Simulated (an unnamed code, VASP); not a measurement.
## Two plane-wave programs on Zn2CdTe3

Contents of INCAR:

```
SYSTEM = Zn2CdTe3
PREC = Accurate
ENCUT = 600
EDIFF = 1E-6
ISMEAR = 0
SIGMA = 0.1
LREAL = .FALSE.
LASPH = .TRUE.
NELM = 60
ALGO = Normal
ISIF = 3
LWAVE = .FALSE.
LCHARG = .FALSE.
GGA = PE
IBRION = 2
NSW = 90
EDIFFG = -0.04
```

Contents of KPOINTS:

```
regular mesh
0
G
  4 4 4
  0 0 0
```

Contents of POSCAR:

```
Zn2CdTe3
1.0
   -2.8516389300      2.8516389300      4.9851885000
    2.8516389300     -2.8516389300      4.9851885000
    2.8516389300      2.8516389300     -4.9851885000
Zn Cd Te
2 1 3
Direct
    0.7207786900      0.7207786900      0.0000000000
    0.2792213100      0.2792213100      0.0000000000
    0.5000000000      0.5000000000      0.0000000000
    0.7500000000      0.2500000000      0.5000000000
    0.2500000000      0.7500000000      0.5000000000
    0.0000000000      0.0000000000      0.0000000000
```

Input for the unnamed code:

```yaml
crystal:
  lattice:
    - [-2.85163893, 2.85163893, 4.9851885]
    - [2.85163893, -2.85163893, 4.9851885]
    - [2.85163893, 2.85163893, -4.9851885]
  atoms:
    - { symbol: Zn, position: [0.72077869, 0.72077869, 0.0] }
    - { symbol: Zn, position: [0.27922131, 0.27922131, 0.0] }
    - { symbol: Cd, position: [0.5, 0.5, 0.0] }
    - { symbol: Te, position: [0.75, 0.25, 0.5] }
    - { symbol: Te, position: [0.25, 0.75, 0.5] }
    - { symbol: Te, position: [0.0, 0.0, 0.0] }
basis:
  ecutwfc: 420
kpoints:
  mp_grid: { grid: [4, 4, 4] }
hamiltonian:
  xc: pbe
scf:
  occupations: { method: gaussian, width: 0.1 }
  lower_state_search: "off"
output:
  forces: true
  stress: true
  eigenvalues: true
relax:
  adjacent_minimum: "off"
  f_tol: 0.04
  max_steps: 70
  cell: { stress_tol: 0.4 }
```

Alike in both runs: task relaxation of cell and atoms; functional PBE; k mesh 4 × 4 × 4; occupations gaussian, width 0.1 eV; no spin polarisation.

|  | VASP | unnamed code |
| --- | --- | --- |
| version | VASP 6.6.1 | unnamed code |
| potentials or method | VASP PAW PBE potentials, release 64 (Zn, Cd, Te) | scalar-relativistic, plane waves, PAW |
| plane-wave cutoff (eV) | 600 | 420 |
| valence electrons in the cell | 54 | 92 |

```csv
,VASP,unnamed code,unnamed code less VASP
"gap on the k mesh at the Fermi level, each at its own relaxed structure (eV)",none,none,-
relaxed volume (Å³/atom),28.21,28.07,-0.144
relaxed length of the cell vector where the two differ most in proportion (Å),6.754,6.745,-0.0085
```

A gap of «none» marks a metal or a gap that the smearing closes. VASP's potentials hold 54 valence electrons a cell and the unnamed code's 92, so a difference there can come from the potentials and not from the codes.

The k mesh is coarse, so the values compare programs but aren't converged. Spin-orbit coupling is off throughout.

Time and hardware:

- unnamed code: 41 s of wall time on 1 thread of an Intel Xeon Platinum 8488C (Sapphire Rapids), started by `dft run input.yaml --threads 1 --pin off --max-ram 2560MiB --backend cpu --events-out ev --progress --plain --runs-dir out`.

Each time is that of a single run on a host shared with other jobs, which can slow it. The unnamed code's time covers its whole relaxation, of 6 steps. The unnamed code was a development build.
